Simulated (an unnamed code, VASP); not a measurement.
## One calculation of SnSe, two programs

The input INCAR:

```
SYSTEM = SnSe
ALGO = Normal
EDIFF = 1E-7
ENCUT = 520
GGA = PE
ISIF = 2
ISMEAR = 0
IVDW = 12
LASPH = .TRUE.
LCHARG = .TRUE.
LELF = .TRUE.
LREAL = .FALSE.
LVHAR = .TRUE.
LWAVE = .FALSE.
NBANDS = 28
NELM = 80
PREC = Accurate
SIGMA = 0.05
```

File KPOINTS:

```
k-points
0
G
  8 8 8
  0 0 0
```

File POSCAR:

```
SnSe
1.0
    2.2749627987     -6.1782922411      0.0000000000
    2.2749627987      6.1782922411      0.0000000000
    0.0000000000      0.0000000000      3.8746152947
Sn Se
2 2
Direct
    0.8800000000      0.1200000000      0.2500000000
    0.1200000000      0.8800000000      0.7500000000
    0.6440000000      0.3560000000      0.2500000000
    0.3560000000      0.6440000000      0.7500000000
```

Input for the unnamed code:

```yaml
crystal:
  lattice:
    - [2.2749627987, -6.1782922411, 0.0]
    - [2.2749627987, 6.1782922411, 0.0]
    - [0.0, 0.0, 3.8746152947]
  atoms:
    - { symbol: Sn, position: [0.88, 0.12, 0.25] }
    - { symbol: Sn, position: [0.12, 0.88, 0.75] }
    - { symbol: Se, position: [0.644, 0.356, 0.25] }
    - { symbol: Se, position: [0.356, 0.644, 0.75] }
basis:
  ecutwfc: 420
kpoints:
  mp_grid: { grid: [8, 8, 8] }
hamiltonian:
  xc: pbe
  dispersion: d3bj
scf:
  occupations: { method: gaussian, width: 0.05 }
output:
  forces: true
  stress: true
  eigenvalues: true
```

Alike in both runs: task single point; functional PBE; dispersion D3(BJ); k mesh 8 × 8 × 8; occupations gaussian, width 0.05 eV; no spin polarisation.

```csv
,VASP,unnamed code
version,VASP 6.6.1,unnamed code
potentials or method,"VASP PAW PBE potentials, release 64 (Sn_d, Se)","scalar-relativistic, plane waves, PAW"
plane-wave cutoff (eV),520,420
valence electrons in the cell,40,60
```

The unnamed code gave:

- gap on the k mesh at the Fermi level (eV): none
- pressure (GPa): -3.0
- traceless stress, the component that is largest in VASP (GPa): 4.59
- rms of the force components (eV/Å): 0.256

Q: Which values does VASP return?

A: gap on the k mesh at the Fermi level (eV): none; pressure (GPa): -3.0; traceless stress, the component that is largest in VASP (GPa): 4.58; rms of the force components (eV/Å): 0.252.

Atom by atom the forces differ by 0.004 eV/Å (rms over components). A gap of «none» marks a metal or a gap that the smearing closes. VASP's potentials hold 40 valence electrons a cell and the unnamed code's 60, so a difference there can come from the potentials and not from the codes.

How long it took:

|  | unnamed code | VASP |
| --- | --- | --- |
| wall time | 16 s | not given |
| run on | 1 thread | 1 core |
| processor | not recorded | Intel Xeon 8259CL |
| launch command | `dft run input.yaml --threads 1 --pin off --max-ram 1228MiB --backend cpu --events-out ev --progress --plain --runs-dir out` | `mpirun -np 1 vasp_std > vasp.out` |

Each run was timed once on a host shared with other jobs, which can slow it. A time includes anything else that the run computed. The unnamed code was a development build. These times show the scale of the cost.
